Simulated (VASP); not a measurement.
# MgS: single point with B3LYP

Crystal: MgS.

```xyz
2
Lattice="0.0000 2.8514 2.8514 2.8514 0.0000 2.8514 2.8514 2.8514 0.0000" Properties=species:S:1:pos:R:3 pbc="T T T"
S     1.4257    1.4257    1.4257
Mg    0.0000    0.0000    0.0000
```

```json
{"Program": "VASP 6.6.1", "Task": "single point", "Functional": "B3LYP", "Potentials or basis": "VASP PAW PBE potentials, release 64 (S, Mg)", "Cutoff": "520 eV", "k mesh": "4 × 4 × 4", "Occupations": "fermi-dirac, width 0.05 eV", "Spin": "no spin polarisation"}
```

* Pressure: -0.1 GPa
* Band gap on the k mesh: 4.90 eV

Levels at points of the mesh, in eV from the valence-band top:
```csv
k point,band 2,band 3,band 4,band 5,band 6,band 7
"(0.00, 0.00, 0.00)",0.00,0.00,0.00,4.90,9.54,9.54
"(0.50, 0.00, 0.00)",-3.24,-0.34,-0.34,6.58,9.24,9.24
"(0.50, 0.50, 0.00)",-2.94,-1.08,-1.08,5.46,7.16,12.80
```

Wall time 93 s on 1 thread of Intel(R) Xeon(R) Platinum 8559C (Emerald Rapids), on a shared host, peak memory 0.16 GiB.

Caveat: the k points lie up to 0.48 Å⁻¹ apart; the PAW data sets were made with another functional, which shifts forces and pressure a little.
